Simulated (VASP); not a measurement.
# Zn16HSe15 (a cell with a defect) in VASP: single point with HSE06

Aim: the single point of Zn16HSe15 (a cell with a defect) with HSE06.

All numbers are computed with VASP 6.6.1; they aren't measurements. Logs are shortened: lines on timing, memory, paths and dates and some standing lists are left out, and cuts for length are marked.

## 1. The cell of the first run

The cell holds a defect, 32 atoms: a = 9.812 Å, b = 9.812 Å, c = 9.812 Å, α = 109.47°, β = 109.47°, γ = 109.47°.

## 2. Single point, HSE06

File POSCAR:

```
Zn16HSe15
1.0
   -5.6648850000      5.6648850000     -5.6648850000
    5.6648850000      5.6648850000      5.6648850000
    5.6648850000     -5.6648850000     -5.6648850000
Zn Se H
16 15 1
Direct
   -0.0126565078     -0.0082857080     -0.0117037583
    0.0028010282      0.2502692416      0.7511007449
   -0.0002400879      0.5068811583      0.5055016588
    0.0027069190      0.7486758781      0.2476414271
    0.2479300236     -0.0066668299      0.7437493977
    0.1993131259      0.2503274689      0.4966623666
    0.2458830438      0.5086219155      0.2467895637
    0.2467499343      0.7486035766      0.0035456710
    0.5207861504      0.0433557330      0.5216876633
    0.4955238857      0.2501585599      0.1998805349
    0.5046115739      0.5068675521      0.0007013706
    0.5046670087      0.7519663206      0.7494465924
    0.7428367354     -0.0066535795      0.2488477383
    0.7501715756      0.2502908977      0.0037255745
    0.7269753088      0.4558979438      0.7279330751
    0.7486183182      0.7519982250      0.5055620353
   -0.0068641485     -0.0050802067      0.2423504606
   -0.0009179652      0.2502169893      0.0000040650
   -0.0027500549      0.4978332993      0.7507343847
   -0.0049612578      0.7501045640      0.4958618419
    0.2412815307     -0.0052246221     -0.0061062664
    0.2546610494      0.2501271242      0.7523395953
    0.2486687648      0.5057015379      0.4977430999
    0.2660314470      0.7749850503      0.2668956521
    0.5023291519      0.0025104720      0.7506181419
    0.4968451288      0.5056921377      0.2495978711
    0.4950131842      0.7501000093     -0.0040849432
    0.7497246802      0.0025276097      0.5032556792
    0.7513710207      0.2501306574      0.2556192727
    0.7498658492      0.4978727575     -0.0017713669
    0.7413494910      0.7250888643      0.7422138714
    0.5646437926      0.2496238634      0.5657049237
```

File INCAR.step1:

```
ALGO     = Normal         # electronic algorithm
EDIFF    = 1E-5           # SCF threshold, eV
ENCUT    = 400            # plane-wave cutoff, eV
GGA      = PE             # functional
GGA_COMPAT= False        
ISIF     = 2              # what is computed and relaxed
ISMEAR   = -1             # smearing method
LASPH    = True           # aspherical terms in the spheres
LCHARG   = False          # write CHGCAR
LREAL    = Auto         
LWAVE    = True           # write WAVECAR
NBANDS   = 164            # bands
NELECT   = 282.0        
NELM     = 120            # most SCF steps
PREC     = Accurate       # precision mode
SIGMA    = 0.01           # smearing width, eV
```

File INCAR.step2:

```
ALGO     = Normal         # electronic algorithm
EDIFF    = 1E-6           # SCF threshold, eV
ENCUT    = 400            # plane-wave cutoff, eV
GGA      = PE             # functional
GGA_COMPAT= False        
HFSCREEN = 0.2079         # screening, 1/A
ISIF     = 2              # what is computed and relaxed
ISMEAR   = -1             # smearing method
ISTART   = 1            
LASPH    = True           # aspherical terms in the spheres
LCHARG   = False          # write CHGCAR
LHFCALC  = True           # exact exchange
LREAL    = Auto         
LWAVE    = False          # write WAVECAR
NBANDS   = 164            # bands
NELECT   = 282.0        
NELM     = 120            # most SCF steps
PREC     = Accurate       # precision mode
PRECFOCK = Fast         
SIGMA    = 0.01           # smearing width, eV
```

File KPOINTS:

```
Automatic mesh
0
Gamma
  1 1 1
  0.25 0.25 0.25
```

Potentials or basis: VASP PAW PBE potentials, release 64 (Zn, Se, H).

The run is started by

```sh
$ cat potpaw_PBE.64/Zn/POTCAR potpaw_PBE.64/Se/POTCAR potpaw_PBE.64/H/POTCAR > POTCAR
$ cp INCAR.step1 INCAR
$ mpirun -np 1 vasp_std > vasp.out
$ cp INCAR.step2 INCAR
$ mpirun -np 1 vasp_std > vasp.out
```

OUTCAR:

```text
EDIFF = 1E-6
   ENCUT = 400
   GGA = PE
   HFSCREEN = 0.2079
   ISIF = 2
   ISMEAR = -1
   ISTART = 1
   LASPH = True
   LHFCALC = True
   LREAL = Auto
   NELECT = 282.0
   NELM = 120
   PREC = Accurate
   PRECFOCK = Fast

 ion  position               nearest neighbor table
   1  0.987  0.992  0.988-  18 2.46  21 2.46  17 2.46  31 2.49
   2  0.003  0.250  0.751-  19 2.45  28 2.45  18 2.45  22 2.47
   3  1.000  0.507  0.506-  20 2.43  19 2.45  29 2.47  23 2.47
   4  0.003  0.749  0.248-  24 2.44  20 2.46  30 2.46  17 2.47
   5  0.248  0.993  0.744-  20 2.43  25 2.44  22 2.47  21 2.47
   6  0.199  0.250  0.497-  23 2.38  22 2.38  17 2.38
   7  0.246  0.509  0.247-  18 2.46  23 2.46  26 2.46  24 2.49
   8  0.247  0.749  0.004-  24 2.44  27 2.46  19 2.46  21 2.47
   9  0.521  0.043  0.522-  32 1.78  28 2.46  25 2.46  24 2.55
  10  0.496  0.250  0.200-  21 2.38  26 2.38  29 2.38
  11  0.505  0.507  0.001-  27 2.43  30 2.45  22 2.47  26 2.47
  12  0.505  0.752  0.749-  31 2.44  27 2.46  25 2.46  23 2.47
  13  0.743  0.993  0.249-  27 2.43  28 2.44  29 2.47  17 2.47
  14  0.750  0.250  0.004-  30 2.45  25 2.45  18 2.45  29 2.47
  15  0.727  0.456  0.728-  32 1.78  30 2.46  19 2.46  31 2.55
  16  0.749  0.752  0.506-  31 2.44  20 2.46  28 2.46  26 2.47
[... 13 lines left out ...]
  30  0.750  0.498  0.998-  11 2.45  14 2.45  15 2.46   4 2.46
  31  0.741  0.725  0.742-  16 2.44  12 2.44   1 2.49  15 2.55
  32  0.565  0.250  0.566-  15 1.78   9 1.78

  LATTYP: Found a body centered cubic cell.
 ALAT       =    11.3297700000

  Lattice vectors:

 A1 = (  -5.6648850000,   5.6648850000,  -5.6648850000)
 A2 = (   5.6648850000,   5.6648850000,   5.6648850000)
 A3 = (   5.6648850000,  -5.6648850000,  -5.6648850000)

Analysis of symmetry for initial positions (statically):
=====================================================================
 Subroutine PRICEL returns:
 Original cell was already a primitive cell.

 Routine SETGRP: Setting up the symmetry group for a
 body centered cubic supercell.

 Subroutine GETGRP returns: Found  1 space group operations
 (whereof  1 operations were pure point group operations)
 out of a pool of 48 trial point group operations.

The static configuration has the point symmetry C_1 .

Analysis of symmetry for dynamics (positions and initial velocities):
=====================================================================
 Subroutine PRICEL returns:
 Original cell was already a primitive cell.

 Routine SETGRP: Setting up the symmetry group for a
 body centered cubic supercell.

 Subroutine GETGRP returns: Found  1 space group operations
 (whereof  1 operations were pure point group operations)
 out of a pool of 48 trial point group operations.

The dynamic configuration has the point symmetry C_1 .

 Subroutine INISYM returns: Found  1 space group operations
 (whereof  1 operations are pure point group operations),
 and found     1 'primitive' translations

----------------------------------------------------------------------------------------

                                     Primitive cell

  volume of cell :     727.1655

  direct lattice vectors                    reciprocal lattice vectors
    -5.664885000  5.664885000 -5.664885000     0.000000000  0.088263045 -0.088263045
     5.664885000  5.664885000  5.664885000     0.088263045  0.088263045  0.000000000
     5.664885000 -5.664885000 -5.664885000     0.088263045  0.000000000 -0.088263045

  length of vectors
     9.811868639  9.811868639  9.811868639     0.124822795  0.124822795  0.124822795

  position of ions in fractional coordinates (direct lattice)
     0.987343492  0.991714292  0.988296242
     0.002801028  0.250269242  0.751100745
     0.999759912  0.506881158  0.505501659
     0.002706919  0.748675878  0.247641427
     0.247930024  0.993333170  0.743749398
     0.199313126  0.250327469  0.496662367
[... 24 lines left out ...]
     0.741349491  0.725088864  0.742213871
     0.564643793  0.249623863  0.565704924

  ion indices of the primitive-cell ions
   primitive index   ion index
                 1           1
                 2           2
                 3           3
                 4           4
                 5           5
                 6           6
[... 24 lines left out ...]
                31          31
                32          32

----------------------------------------------------------------------------------------

 KPOINTS: Automatic mesh

Automatic generation of k-mesh.
 Grid dimensions read from file:
 generate k-points for:    1    1    1

 Generating k-lattice:

  Cartesian coordinates                     Fractional coordinates (reciprocal lattice)
     0.000000000  0.088263045 -0.088263045     1.000000000  0.000000000  0.000000000
     0.088263045  0.088263045  0.000000000     0.000000000  1.000000000  0.000000000
     0.088263045  0.000000000 -0.088263045     0.000000000  0.000000000  1.000000000

  Length of vectors
     0.124822795  0.124822795  0.124822795

  Shift w.r.t. Gamma in fractional coordinates (k-lattice)
     0.250000000  0.250000000  0.250000000

 Subroutine IBZKPT returns following result:
 ===========================================

 Found      1 irreducible k-points:

 Following reciprocal coordinates:
            Coordinates               Weight
  0.250000  0.250000  0.250000      2.000000
   k-points           NKPTS =      1   k-points in BZ     NKDIM =      2   number of bands    NBANDS=    164
   number of dos      NEDOS =    301   number of ions     NIONS =     32
   total plane-waves  NPLWV = 262144
   dimension x,y,z NGX =    64 NGY =   64 NGZ =   64
   dimension x,y,z NGXF=   128 NGYF=  128 NGZF=  128
   ions per type =              16  15   1
   NGX,Y,Z   is equivalent  to a cutoff of  10.84, 10.84, 10.84 a.u.
   NGXF,Y,Z  is equivalent  to a cutoff of  21.69, 21.69, 21.69 a.u.
 SYSTEM =  unknown system
   PREC   = accura    normal or accurate (medium, high low for compatibility)
   ISTART =      1    job   : 0-new  1-cont  2-samecut
   ICHARG =      0    charge: 1-file 2-atom 10-const
   ISPIN  =      1    spin polarized calculation?
   LNONCOLLINEAR =      F non collinear calculations
   LSORBIT =      F    spin-orbit coupling
   LASPH  =      T    aspherical Exc in radial PAW
   ENCUT  =  400.0 eV  29.40 Ry    5.42 a.u.  16.00 16.00 16.00*2*pi/ulx,y,z
   NELM   =    120;   NELMIN=  2; NELMDL=  0     # of ELM steps
   EDIFF  = 0.1E-05   stopping-criterion for ELM
   LREAL  =      T    real-space projection
   EDIFFG = 0.1E-04   stopping-criterion for IOM
   NSW    =      0    number of steps for IOM
   IBRION =     -1    ionic relax: 0-MD 1-quasi-New 2-CG
   NFREE  =      0    steps in history (QN), initial steepest desc. (CG)
   ISIF   =      2    stress and relaxation
   ISYM   =      3    0-nonsym 1-usesym 2-fastsym
   POTIM  = 0.5000    time-step for ionic-motion
   TEBEG  =    0.0;   TEEND  =   0.0 temperature during run
   PSTRESS=    0.0 pullay stress
   NELECT =     282.0000    total number of electrons
   NUPDOWN=      -1.0000    fix difference up-down
   EMIN   =  10.00;   EMAX   =-10.00  energy-range for DOS
   EFERMI =   0.00;   METHOD = LEGACY
   ISMEAR =    -1;   SIGMA  =   0.01  broadening in eV -4-tet -1-fermi 0-gaus
   EFERMI_NEDOS =   21; number of points for ismear=-14 and -15
   IALGO  =     38    algorithm
   IMIX   =      1    mixing-type and parameters
     AMIX     =   0.40;   BMIX     =  1.00
     AMIX_MAG =   1.60;   BMIX_MAG =  1.00
  volume/ion in A,a.u.               =      22.72       153.35
  Fermi-wavevector in a.u.,A,eV,Ry     =   1.193842  2.256034 19.391815  1.425258
  Thomas-Fermi vector in A             =   2.329846
   LORBIT       =      0    0 simple, 1 ext, 2 COOP (PROOUT), +10 PAW based schemes
   GGA     = PE    functional components
   LHFCALC =     T    Hartree Fock is set to
   PRECFOCK=fast      Normal, Fast or Accurate (Low or Medium for compatibility)
   ENCUT4O =  -1.0   cutoff for four orbital integrals eV
   NKREDX  =     1    reduce k-point grid by
   NKREDY  =     1    reduce k-point grid by
   NKREDZ  =     1    reduce k-point grid by
   AEXX    =    0.2500 exact exchange contribution
   HFSCREEN=    0.2079 screening length (either q_TF or 0.3 A-1)
   HFSCREENC=   0.2079 screening length for correlation (either q_TF or 0.3 A-1)
   ENCUTFOCK=  -1.0 apply spherical cutoff to Coloumb kernel
   IVDW    =     0    specifies the selected vdW correction
   LEPSILON=     F    determine dielectric tensor
   LRPA    =     F    only Hartree local field effects (RPA)
 non-spin polarized calculation
  energy-cutoff  :      400.00
  volume of cell :      727.17
 maximum number of plane-waves:     13172
 NGX is ok and might be reduce to    64
  NGX = 36; NGY = 36; NGZ = 36

 number of electron     281.9999960 magnetization

 Free energy of the ion-electron system (eV)
  ---------------------------------------------------
  ext. energy  EPLUGINS =         0.00000000
  ---------------------------------------------------
  free energy    TOTEN  =      -117.06195274 eV

  energy without entropy =     -117.06195274  energy(sigma->0) =     -117.06195274

 E-fermi :   0.5773     XC(G=0):  -7.5923

 val. band max:        0.3291032258   @ k =   0.2500   0.2500   0.2500
 cond. band min:       4.1883350178   @ k =   0.2500   0.2500   0.2500
 fundamental gap:      3.8592317920
 Fermi energy:         0.5772743083

 k-point     1 :       0.2500    0.2500    0.2500
  band No.  band energies     occupation
      1     -13.2438      2.00000
      2     -13.2255      2.00000
      3     -13.1766      2.00000
      4     -13.0692      2.00000
      5     -12.7117      2.00000
      6     -12.7110      2.00000
[... 145 lines left out ...]
    152       5.5859      0.00000
    153       5.6235      0.00000
 [bands above 153 left out]

------------------------ aborting loop because EDIFF is reached ----------------------------------------

  FORCE on cell =-STRESS in cart. coord.  units (eV):
  Direction    XX          YY          ZZ          XY          YZ          ZX
  --------------------------------------------------------------------------------------
  -------------------------------------------------------------------------------------
  Total       -5.0934719     -5.1028763     -2.2628166     -3.1203478      0.0264855      0.0187104
  in kB      -11.2225412    -11.2432622     -4.9857059     -6.8751202      0.0583560      0.0412249
  external PRESSURE =      -9.1505031 kB  Pullay stress =       0.0000000 kB

 VOLUME and BASIS-vectors are now :
 -----------------------------------------------------------------------------
  energy-cutoff  :      400.00
  volume of cell :      727.17
      direct lattice vectors                 reciprocal lattice vectors
    -5.664885000  5.664885000 -5.664885000     0.000000000  0.088263045 -0.088263045
     5.664885000  5.664885000  5.664885000     0.088263045  0.088263045  0.000000000
     5.664885000 -5.664885000 -5.664885000     0.088263045  0.000000000 -0.088263045

 POSITION                                       TOTAL-FORCE (eV/Angst)
 -----------------------------------------------------------------------------------
      5.62334      5.61255     -5.57382         0.000745      0.000335     -0.002818
      5.65678     -2.82129     -2.85302         0.017705     -0.017794      0.008474
      0.07151      5.67134     -5.65571         0.019208      0.004984      0.008249
      5.62869      2.85364      2.82297         0.003890     -0.005326     -0.002690
      8.43588      2.81836      0.00937        -0.018393     -0.006781      0.010225
      3.10253     -0.26637     -2.52454         0.038847     -0.041900      0.055013
[... 24 lines left out ...]
      4.11244      4.10265     -4.29667         0.018035      0.014266      0.022218
      1.42010      1.40808     -4.98921         0.004866      0.007319      0.017875
 -----------------------------------------------------------------------------------
    total drift:                                0.015599     -0.016633      0.027367

  FREE ENERGIE OF THE ION-ELECTRON SYSTEM (eV)
  ---------------------------------------------------
  free  energy   TOTEN  =      -117.0619527390 eV

  energy  without entropy=     -117.0619527390  energy(sigma->0) =     -117.06195274
```

Run time: 68 min. Hardware: 1 thread of Intel Xeon 8259CL, shared host; peak memory 0.85 GiB.

What came out:

* Free energy: -117.0620 eV
* Largest force: 0.139 eV/Å

Forces on the atoms (eV/Å):
```
Zn   0.001  0.000 -0.003
Zn   0.018 -0.018  0.008
Zn   0.019  0.005  0.008
Zn   0.004 -0.005 -0.003
Zn  -0.018 -0.007  0.010
Zn   0.039 -0.042  0.055
Zn  -0.001  0.000  0.000
Zn  -0.007  0.004 -0.003
Zn  -0.072 -0.071 -0.085
Zn  -0.041  0.044  0.050
Zn   0.006  0.019  0.009
Zn   0.002 -0.008 -0.002
Zn  -0.008 -0.016  0.007
Zn  -0.018  0.017  0.003
Zn   0.074  0.078 -0.088
Zn  -0.010  0.002 -0.001
Se   0.030  0.013 -0.005
Se   0.003 -0.002  0.007
Se  -0.014 -0.011 -0.001
Se   0.002  0.000 -0.009
Se   0.014  0.027 -0.008
Se  -0.015  0.016  0.010
Se  -0.012 -0.030 -0.012
Se  -0.016 -0.018  0.019
Se   0.013  0.008 -0.004
Se  -0.031 -0.011 -0.007
Se   0.002  0.000 -0.008
Se   0.007  0.015 -0.002
Se   0.017 -0.018  0.017
Se  -0.011 -0.011 -0.001
Se   0.018  0.014  0.022
H    0.005  0.007  0.018
```

Caveat: the k points lie up to 0.78 Å⁻¹ apart; the cell carries a net charge on a neutralising background, which shifts energy and pressure; the cell is charged against a uniform background, so pressure and absolute levels hang on convention; the PAW data sets were made with another functional, which shifts forces and pressure a little.
